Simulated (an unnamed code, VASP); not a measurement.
# Two plane-wave programs on ZrB2

```
CELL_PARAMETERS angstrom
6.40102 0.00000 0.00000
0.00000 6.40102 0.00000
0.00000 0.00000 2.61118
ATOMIC_POSITIONS crystal
Zr 0.50000 0.50000 0.00000
Zr 0.00000 0.00000 0.50000
B 0.25000 0.75000 0.75000
B 0.75000 0.25000 0.75000
B 0.75000 0.75000 0.25000
B 0.25000 0.25000 0.25000
```

Alike in both runs: task single point; functional PBE; k mesh 4 × 4 × 6; occupations gaussian, width 0.1 eV; collinear spin.

|  | VASP | unnamed code |
| --- | --- | --- |
| version | VASP 6.6.1 | unnamed code |
| potentials or method | VASP PAW PBE potentials, release 64 (Zr_sv, B) | scalar-relativistic, plane waves, PAW |
| plane-wave cutoff (eV) | 520 | 420 |
| valence electrons in the cell | 36 | 36 |

|  | VASP | unnamed code | unnamed code less VASP |
| --- | --- | --- | --- |
| gap on the k mesh at the Fermi level (eV) | none | none | - |
| pressure (GPa) | -0.2 | -0.2 | -0.06 |
| traceless stress, the component that is largest in VASP (GPa) | -0.42 | -0.50 | -0.074 |
| net moment per atom (μB) | 0.04 | 0.04 | -0.001 |
| size of the moment on the site where the two differ most (μB) | 0.08 | 0.05 | -0.029 |

Site moments also hang on the region over which each program counts them. A gap of «none» marks a metal or a gap that the smearing closes.

The k mesh is coarse, so the values compare programs but aren't converged.

Cost of the runs:

- unnamed code: 5 s of wall time on 1 thread of an AMD EPYC 9R45 (Zen 5), started by `dft run input.yaml --threads 1 --pin off --max-ram 2560MiB --backend cpu --events-out ev --progress --plain --runs-dir out`.

Each time is that of a single run on a host shared with other jobs, which can slow it. A time includes anything else that the run computed. The unnamed code was a development build.
